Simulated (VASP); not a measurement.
A run of VASP 6.6.1:

Contents of INCAR:

```
SYSTEM = Ag
PREC = Accurate ; ENCUT = 520
EDIFF = 1E-7 ; ISMEAR = 0
SIGMA = 0.1 ; LREAL = .False.
LASPH = .True. ; NELM = 100
ALGO = Fast ; ISIF = 2
LWAVE = .False. ; LCHARG = .False.
GGA = PS ; NBANDS = 18
```

KPOINTS

```
Automatic mesh
0
Gamma
  16 16 16
  0 0 0
```

POSCAR

```
Ag
1.0
    3.2251146552      0.0000000000      0.0000000000
    0.0000000000      3.2251146552      0.0000000000
    0.0967534397      0.0000000000      3.2251146552
Ag
2
Direct
    0.0000000000      0.0000000000      0.0000000000
    0.5000000000      0.5000000000      0.5000000000
```

Potentials or basis: VASP PAW PBE potentials, release 64 (Ag).

The run is started by

```sh
$ cat potpaw_PBE.64/Ag/POTCAR > POTCAR
$ mpirun -np 1 vasp_std > vasp.out
```

Hardware: 1 thread of Intel Xeon 8259CL (shared host).

Task: How long does it take, and how much memory?

Result: Wall time 10 min on 1 thread of Intel Xeon 8259CL, on a shared host, peak memory 0.62 GiB. Counts: scf iterations 14, k points 1170.
